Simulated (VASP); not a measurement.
AgBr:

```
Ag Br
1.0
     0.00000    2.90792    2.90792
     2.90792    0.00000    2.90792
     2.90792    2.90792    0.00000
Ag Br
1 1
Cartesian
  0.0000 0.0000 0.0000
  2.9079 2.9079 2.9079
```

Base run:

| Item | Value |
| --- | --- |
| Program | VASP 6.6.1 |
| Functional | PBEsol |
| Potentials or basis | VASP PAW PBE potentials, release 64 (Ag, Br) |
| Cutoff | 500 eV |
| k mesh | 8 × 8 × 8 |
| Occupations | fermi-dirac, width 0.05 eV |
| Spin | no spin polarisation |

Its results: band gap on the k mesh 0.52 eV (least direct gap 2.33 eV); pressure -3.2 GPa.

The run is repeated on the same cell with these changes: functional from PBEsol to r2SCAN; cutoff from 500 eV to 550 eV. What comes out?

Band gap on the k mesh 1.25 eV (least direct gap 3.13 eV); pressure -0.7 GPa.

Caveats: the PAW data sets were made with another functional, which shifts forces and pressure a little; the cell stands under tension (at least some runs); semilocal functionals underestimate gaps, and a narrow one can read as zero (at least some runs).

A k mesh can miss the band edges.

Wall times with 2 atoms in the input: PBEsol single point, 21 s; r2SCAN single point, 2.2 min. They ran on one MPI rank of AMD EPYC 7R43 (Zen 3). Launch command: `mpirun -np 1 vasp_std > vasp.out`. This isn't a like-for-like benchmark. The hosts were shared with other jobs.
